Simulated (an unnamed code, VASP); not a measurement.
## Two plane-wave programs on Be3Se2O

```
CELL_PARAMETERS angstrom
3.30000 0.00000 0.00000
-1.65000 2.85788 0.00000
0.00000 0.00000 8.84000
ATOMIC_POSITIONS crystal
Be 0.33333 0.66667 0.54500
Be 0.00000 0.00000 0.18700
Be 0.66667 0.33333 0.89000
Se 0.66667 0.33333 0.64500
Se 0.33333 0.66667 0.30000
O 0.00000 0.00000 0.00000
```

Alike in both runs: task relaxation of cell and atoms; functional PBE; k mesh 4 × 4 × 2; occupations gaussian, width 0.15 eV; no spin polarisation.

```csv
,VASP,unnamed code
version,VASP 6.6.1,unnamed code
potentials or method,"VASP PAW PBE potentials, release 64 (Be, Se, O)","scalar-relativistic, plane waves, PAW"
plane-wave cutoff (eV),600,420
valence electrons in the cell,24,44
```

The unnamed code gave:

```
gap on the k mesh at the Fermi level, each at its own relaxed structure (eV)  : 1.26
relaxed volume (Å³/atom)                                                      : 13.93
relaxed length of the cell vector where the two differ most in proportion (Å) : 8.176
```

Problem. What did VASP give for the same quantities?

Solution. gap on the k mesh at the Fermi level, each at its own relaxed structure (eV): 1.30; relaxed volume (Å³/atom): 13.95; relaxed length of the cell vector where the two differ most in proportion (Å): 8.162.

VASP's potentials hold 24 valence electrons a cell and the unnamed code's 44, so a difference there can come from the potentials and not from the codes.

The k mesh is coarse, so the values compare programs but aren't converged.

How long it took:

- unnamed code: 20 s of wall time on 1 thread of an Intel Xeon Platinum 8259CL (Skylake/Cascade Lake), started by `dft run input.yaml --threads 1 --pin off --max-ram 2560MiB --backend cpu --events-out ev --progress --plain --runs-dir out`.

Each time is that of a single run on a host shared with other jobs, which can slow it. The unnamed code's time covers its whole relaxation, of 6 steps. The unnamed code was a development build.
